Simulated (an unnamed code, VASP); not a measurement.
# One calculation of FeSi, two programs

```
Fe Si
1.0
     3.98670    0.00000    0.00000
     0.00000    3.98670    0.00000
     0.00000    0.00000    3.98670
Fe Si
4 4
Direct
  0.14368 0.14368 0.14368
  0.35632 0.85632 0.64368
  0.64368 0.35632 0.85632
  0.85632 0.64368 0.35632
  0.84423 0.84423 0.84423
  0.65577 0.15577 0.34423
  0.34423 0.65577 0.15577
  0.15577 0.34423 0.65577
```

Alike in both runs: task relaxation of the atoms; functional PBE; k mesh 8 × 8 × 8; occupations gaussian, width 0.05 eV; no spin polarisation.

|  | VASP | unnamed code |
| --- | --- | --- |
| version | VASP 6.6.1 | unnamed code |
| potentials or method | VASP PAW PBE potentials, release 64 (Fe, Si) | scalar-relativistic, plane waves, PAW |
| plane-wave cutoff (eV) | 520 | 420 |
| valence electrons in the cell | 48 | 80 |

|  | VASP | unnamed code | unnamed code less VASP |
| --- | --- | --- | --- |
| gap on the k mesh at the Fermi level, each at its own relaxed structure (eV) | 0.15 | 0.15 | +0.002 |

VASP's potentials hold 48 valence electrons a cell and the unnamed code's 80, so a difference there can come from the potentials and not from the codes. The unnamed code's warnings: stress scf threshold loose.

Cost of the runs:

|  | VASP | unnamed code |
| --- | --- | --- |
| wall time | not given | 30 s |
| run on | 1 core | 2 threads |
| processor | Intel Xeon Platinum 8488C (Sapphire Rapids) | Arm Neoverse V1 |
| launch command | `mpirun -np 1 vasp_std > vasp.out` | `dft run input.yaml --threads 2 --pin off --max-ram 5120MiB --backend cpu --events-out ev --progress --plain --runs-dir out` |

Each run was timed once on a shared host, so it is rough. The unnamed code's time covers its whole relaxation, of 4 steps. The unnamed code was a development build. These times show the scale of the cost.
